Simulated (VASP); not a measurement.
# CmTe (Pm-3m) in VASP: further runs

Aim: see how the results for CmTe move with the level of theory and the settings. Levels: r2SCAN+U, PBE+U. Tasks: single point.

Everything below comes from runs of VASP 6.6.1. Logs are shortened: lines on timing, memory, paths and dates and some standing lists are left out, and cuts for length are marked.

## 1. The cell of the first run

The structure is cubic, space group Pm-3m (No. 221). Conventional cell: a = 3.859 Å, b = 3.859 Å, c = 3.859 Å, α = 90.00°, β = 90.00°, γ = 90.00°. Cm (site symmetry m-3m) has 8 Te at 3.34 Å and 6 Cm at 3.86 Å within 4.4 Å. Te (site symmetry m-3m) has 8 Cm at 3.34 Å and 6 Te at 3.86 Å within 4.4 Å.

## 2. Single point, r2SCAN+U, collinear spin

File POSCAR:

```
CmTe
1.0
    3.8593824689      0.0000000000      0.0000000000
    0.0000000000      3.8593824689      0.0000000000
    0.0000000000      0.0000000000      3.8593824689
Cm Te
1 1
Direct
    0.0000000000      0.0000000000      0.0000000000
    0.5000000000      0.5000000000      0.5000000000
```

File INCAR.step1:

```
PREC     = Accurate       # precision mode
ENCUT    = 520            # plane-wave cutoff, eV
ISMEAR   = 0              # smearing method
SIGMA    = 0.05           # smearing width, eV
LREAL    = F              # projectors in reciprocal space
LASPH    = T              # aspherical terms in the spheres
NELM     = 150            # most SCF steps
ISPIN    = 2              # spin polarisation
MAGMOM   = 7 0            # initial moments
LMAXMIX  = 6              # l up to which the mixer works
LDAU     = T              # DFT+U
LDAUTYPE = 2            
LDAUL    = 3 -1           # shell
LDAUU    = 4 0            # U, eV
LDAUJ    = 0 0          
NBANDS   = 23             # bands
GGA      = PE             # functional
ALGO     = Normal         # electronic algorithm
EDIFF    = 1E-4           # SCF threshold, eV
LWAVE    = T              # write WAVECAR
LCHARG   = F              # write CHGCAR
```

File INCAR.step2:

```
PREC     = Accurate       # precision mode
ENCUT    = 520            # plane-wave cutoff, eV
EDIFF    = 1E-6           # SCF threshold, eV
ISMEAR   = 0              # smearing method
SIGMA    = 0.05           # smearing width, eV
LREAL    = F              # projectors in reciprocal space
LASPH    = T              # aspherical terms in the spheres
NELM     = 150            # most SCF steps
ALGO     = Normal         # electronic algorithm
ISIF     = 2              # what is computed and relaxed
LWAVE    = F              # write WAVECAR
LCHARG   = T              # write CHGCAR
ISPIN    = 2              # spin polarisation
MAGMOM   = 7 0            # initial moments
LORBIT   = 11             # projections on sites
LMAXMIX  = 6              # l up to which the mixer works
LDAU     = T              # DFT+U
LDAUTYPE = 2            
LDAUL    = 3 -1           # shell
LDAUU    = 4 0            # U, eV
LDAUJ    = 0 0          
LDAUPRINT= 1            
METAGGA  = R2SCAN         # meta-GGA
LMIXTAU  = T            
LELF     = T              # ELF
LVHAR    = T            
NBANDS   = 23             # bands
ISTART   = 1
```

File KPOINTS:

```
Automatic mesh
0
Gamma
  5 5 5
```

Potentials or basis: VASP PAW PBE potentials, release 64 (Cm, Te).

Command:

```bash
> cat potpaw_PBE.64/Cm/POTCAR potpaw_PBE.64/Te/POTCAR > POTCAR
> cp INCAR.step1 INCAR
> mpirun -np 1 vasp_std > vasp.out
> cp INCAR.step2 INCAR
> mpirun -np 1 vasp_std > vasp.out
```

OUTCAR:

```text
PREC = Accurate
   ENCUT = 520
   EDIFF = 1E-6
   ISMEAR = 0
   LREAL = F
   LASPH = T
   NELM = 150
   ISIF = 2
   ISPIN = 2
   LORBIT = 11
   METAGGA = R2SCAN
   ISTART = 1

 ion  position               nearest neighbor table
   1  0.000  0.000  0.000-   2 3.34   2 3.34   2 3.34   2 3.34   2 3.34   2 3.34   2 3.34   2 3.34

   2  0.500  0.500  0.500-   1 3.34   1 3.34   1 3.34   1 3.34   1 3.34   1 3.34   1 3.34   1 3.34

  LATTYP: Found a simple cubic cell.
 ALAT       =     3.8593824689

  Lattice vectors:

 A1 = (   3.8593824689,   0.0000000000,   0.0000000000)
 A2 = (   0.0000000000,   3.8593824689,   0.0000000000)
 A3 = (   0.0000000000,   0.0000000000,   3.8593824689)

Analysis of symmetry for initial positions (statically):
=====================================================================
 Subroutine PRICEL returns:
 Original cell was already a primitive cell.

 Routine SETGRP: Setting up the symmetry group for a
 simple cubic supercell.

 Subroutine GETGRP returns: Found 48 space group operations
 (whereof 48 operations were pure point group operations)
 out of a pool of 48 trial point group operations.

The static configuration has the point symmetry O_h .

Analysis of symmetry for dynamics (positions and initial velocities):
=====================================================================
 Subroutine PRICEL returns:
 Original cell was already a primitive cell.

 Routine SETGRP: Setting up the symmetry group for a
 simple cubic supercell.

 Subroutine GETGRP returns: Found 48 space group operations
 (whereof 48 operations were pure point group operations)
 out of a pool of 48 trial point group operations.

The dynamic configuration has the point symmetry O_h .

Analysis of structural, dynamic, and magnetic symmetry:
=====================================================================
 Subroutine PRICEL returns:
 Original cell was already a primitive cell.

 Routine SETGRP: Setting up the symmetry group for a
[... 170 lines left out ...]
  o =  0.9904  v = -0.0013 -0.0000  0.0017  0.0000 -0.0718 -0.9959 -0.0556  0.0000  0.0000  0.0000  0.0000  0.0000  0.0000  0.0000      0.0000  0.0000  0.0000  0.0000  0.0000  0.0000  0.0000  0.0000  0.0000  0.0000  0.0000  0.0000  0.0000  0.0000
  o =  0.9904  v = -0.6124  0.0000  0.7906  0.0000  0.0011  0.0020  0.0008  0.0000  0.0000  0.0000  0.0000  0.0000  0.0000  0.0000      0.0000  0.0000  0.0000  0.0000  0.0000  0.0000  0.0000  0.0000  0.0000  0.0000  0.0000  0.0000  0.0000  0.0000
  o =  0.9904  v = -0.0007 -0.0000  0.0009 -0.0000 -0.7873  0.0908 -0.6098  0.0000  0.0000  0.0000  0.0000  0.0000  0.0000  0.0000      0.0000  0.0000  0.0000  0.0000  0.0000  0.0000  0.0000  0.0000  0.0000  0.0000  0.0000  0.0000  0.0000  0.0000
  o =  0.9957  v = -0.0000 -1.0000  0.0000  0.0000  0.0000  0.0000  0.0000  0.0000  0.0000  0.0000  0.0000  0.0000  0.0000  0.0000      0.0000  0.0000  0.0000  0.0000  0.0000  0.0000  0.0000  0.0000  0.0000  0.0000  0.0000  0.0000  0.0000  0.0000

 number of electron      23.9999998 magnetization       7.8893482

 Free energy of the ion-electron system (eV)
  ---------------------------------------------------
  ext. energy  EPLUGINS =         0.00000000
  ---------------------------------------------------
  free energy    TOTEN  =      -122.59232105 eV

  energy without entropy =     -122.59004190  energy(sigma->0) =     -122.59118147

 E-fermi :   9.8976     XC(G=0): -11.1220

 val. band max:        9.7513622341   @ k =   0.0000   0.0000   0.0000
 cond. band min:       9.9057496953   @ k =   0.4000   0.4000   0.0000
 fundamental gap:      0.1543874612
 Fermi energy:         9.8976381290

 spin component 1

 k-point     1 :       0.0000    0.0000    0.0000
  band No.  band energies     occupation
      1     -44.7886      1.00000
      2     -13.8005      1.00000
      3     -13.8005      1.00000
      4     -13.8005      1.00000
      5      -3.5514      1.00000
      6       3.6059      1.00000
[... 249 lines left out ...]
     22      16.5462      0.00000
     23      16.5462      0.00000
 Fermi energy:         9.8976381290

 spin component 2

 k-point     1 :       0.0000    0.0000    0.0000
  band No.  band energies     occupation
      1     -40.0616      1.00000
      2     -10.5774      1.00000
      3     -10.5774      1.00000
      4     -10.5774      1.00000
      5      -3.5241      1.00000
      6       8.0424      1.00000
[... 249 lines left out ...]
     22      18.4279      0.00000
     23      18.4279      0.00000

------------------------ aborting loop because EDIFF is reached ----------------------------------------

  FORCE on cell =-STRESS in cart. coord.  units (eV):
  Direction    XX          YY          ZZ          XY          YZ          ZX
  --------------------------------------------------------------------------------------
  -------------------------------------------------------------------------------------
  Total       -0.0807537     -0.0807537     -0.0807537      0.0000000      0.0000000      0.0000000
  in kB       -2.2507093     -2.2507093     -2.2507093      0.0000000      0.0000000      0.0000000
  external PRESSURE =      -2.2507093 kB  Pullay stress =       0.0000000 kB

 VOLUME and BASIS-vectors are now :
 -----------------------------------------------------------------------------
  energy-cutoff  :      520.00
  volume of cell :       57.48
      direct lattice vectors                 reciprocal lattice vectors
     3.859382469  0.000000000  0.000000000     0.259108810  0.000000000  0.000000000
     0.000000000  3.859382469  0.000000000     0.000000000  0.259108810  0.000000000
     0.000000000  0.000000000  3.859382469     0.000000000  0.000000000  0.259108810

 POSITION                                       TOTAL-FORCE (eV/Angst)
 -----------------------------------------------------------------------------------
      0.00000      0.00000      0.00000         0.000000      0.000000      0.000000
      1.92969      1.92969      1.92969         0.000000      0.000000      0.000000
 -----------------------------------------------------------------------------------
    total drift:                                0.000000     -0.000000     -0.000000

  FREE ENERGIE OF THE ION-ELECTRON SYSTEM (eV)
  ---------------------------------------------------
  free  energy   TOTEN  =      -122.5923210475 eV

  energy  without entropy=     -122.5900418951  energy(sigma->0) =     -122.59118147

 total charge

# of ion       s       p       d       f       tot
--------------------------------------------------
    1        2.147   6.256   0.771   6.957  16.131
    2        1.352   2.132   0.033   0.000   3.518
--------------------------------------------------
tot          3.499   8.389   0.804   6.957  19.649

 magnetization (x)

# of ion       s       p       d       f       tot
--------------------------------------------------
    1        0.056  -0.320   0.453   6.885   7.075
    2       -0.003  -0.117   0.016   0.000  -0.104
--------------------------------------------------
tot          0.053  -0.436   0.469   6.885   6.971
```

OSZICAR.step1:

```text
N       E                     dE             d eps       ncg     rms          rms(c)
DAV:   1     0.173238277402E+03    0.17324E+03   -0.97927E+03   920   0.120E+03
DAV:   2     0.730702025723E+01   -0.16593E+03   -0.15511E+03   993   0.266E+02
[... 14 lines left out ...]
DAV:  17    -0.227247433175E+02   -0.54415E-03   -0.50606E-03  1193   0.426E-01    0.126E+00
DAV:  18    -0.227250072883E+02   -0.26397E-03   -0.95383E-04  1453   0.284E-01    0.106E+00
DAV:  19    -0.227267431324E+02   -0.17358E-02   -0.10831E-02  1174   0.119E+00    0.734E-01
DAV:  20    -0.227274829569E+02   -0.73982E-03   -0.23061E-03  1093   0.520E-01    0.266E-01
DAV:  21    -0.227277278731E+02   -0.24492E-03   -0.10429E-04   704   0.984E-02    0.242E-01
DAV:  22    -0.227277964531E+02   -0.68580E-04   -0.20350E-05   509   0.367E-02
   1 F= -.22727796E+02 E0= -.22726744E+02  d E =-.210395E-02  mag=     7.7862
```

Run time: 2 min. Hardware: 1 thread of Intel Xeon Platinum 8488C (Sapphire Rapids), shared host; peak memory 0.22 GiB.

What came out:

| Quantity | Value |
| --- | --- |
| Free energy | -122.5923 eV |
| Pressure | -0.2 GPa |
| Net moment | 7.89 μB per cell |
| Site moments | Cm +7.08; Te -0.10 μB |
| Valence electrons inside the program's atomic spheres | Cm 16.13; Te 3.52 |

Eigenvalues of the final occupation matrices:
```csv
site,spin,trace,eigenvalues
site 1 f,1,6.93,0.99 0.99 0.99 0.99 0.99 0.99 1.00
site 1 f,2,0.04,0.00 0.00 0.00 0.00 0.00 0.00 0.02
```

Caveat: the magnetic or orbital state may not be the lowest; the PAW data sets were made with another functional, which shifts forces and pressure a little; spin-orbit coupling is left out, which moves the levels of the heavy elements; the U is typed as a test and isn't derived for this compound.

## 3. Single point, PBE+U, collinear spin

This run uses another cell than the first one, of 31.86 Å³/atom.

File INCAR:

```
PREC = Accurate
ENCUT = 520
EDIFF = 1E-6
ISMEAR = 0
SIGMA = 0.05
LREAL = F
LASPH = T
NELM = 150
ALGO = Fast
ISIF = 2
LWAVE = F
LCHARG = F
ISPIN = 2
MAGMOM = 7 0
LORBIT = 11
LMAXMIX = 6
LDAU = T
LDAUTYPE = 2
LDAUL = 3 -1
LDAUU = 4 0
LDAUJ = 0 0
LDAUPRINT = 1
GGA = PE
NBANDS = 23
```

File KPOINTS:

```
regular mesh
0
Gamma
  6 6 6
```

File POSCAR:

```
CmTe
1.0
    3.9941380797      0.0000000000      0.0000000000
    0.0000000000      3.9941380797      0.0000000000
    0.0000000000      0.0000000000      3.9941380797
Cm Te
1 1
Direct
    0.0000000000      0.0000000000      0.0000000000
    0.5000000000      0.5000000000      0.5000000000
```

Potentials or basis: VASP PAW PBE potentials, release 64 (Cm, Te).

Command:

```bash
> cat potpaw_PBE.64/Cm/POTCAR potpaw_PBE.64/Te/POTCAR > POTCAR
> mpirun -np 1 vasp_std > vasp.out
```

It took 2.1 min on 1 thread of Intel Xeon Platinum 8488C (Sapphire Rapids), shared host; peak memory 0.23 GiB.

Results (log left out):

```
Free energy                                           : -22.6343 eV
Pressure                                              : -4.9 GPa
Net moment                                            : 7.89 μB per cell
Site moments                                          : Cm +7.26; Te -0.09 μB
Valence electrons inside the program's atomic spheres : Cm 16.01; Te 3.40
```

Levels at points of the mesh, in eV from the Fermi level:
Spin up:
```
           k point  band 12  band 13  band 14  band 15  band 16  band 17  band 18  band 19  band 20  band 21
(0.00, 0.00, 0.00)    -5.94    -1.60    -1.60    -1.43    -1.43    -1.43    -0.68     2.54     2.54     2.54
(0.50, 0.00, 0.00)    -5.89    -5.89    -2.28    -2.28    -0.90     2.86     3.16     3.34     4.19     4.20
(0.50, 0.50, 0.00)    -5.88    -3.91    -3.91    -2.26    -0.59     0.89     0.89     0.99     3.73     4.08
(0.50, 0.50, 0.50)    -5.84    -4.78    -4.78    -4.78     2.34     2.34     2.34     3.73     4.23     4.23
```
Spin down:
```csv
k point,band 6,band 7,band 8,band 9,band 10,band 11
"(0.00, 0.00, 0.00)",-1.63,-1.63,-1.63,-0.05,-0.05,0.64
"(0.50, 0.00, 0.00)",-5.63,-2.01,-2.01,1.00,1.42,1.82
"(0.50, 0.50, 0.00)",-3.82,-3.82,-1.12,-0.79,1.85,1.85
"(0.50, 0.50, 0.50)",-4.50,-4.50,-4.50,1.90,1.90,1.90
```

Eigenvalues of the final occupation matrices:
```csv
site,spin,trace,eigenvalues
site 1 f,1,6.94,0.99 0.99 0.99 0.99 0.99 0.99 0.99
site 1 f,2,0.04,0.00 0.00 0.00 0.00 0.00 0.00 0.02
```

Caveat: the magnetic or orbital state may not be the lowest; the cell stands under tension; spin-orbit coupling is left out, which moves the levels of the heavy elements; the U is typed as a test and isn't derived for this compound.
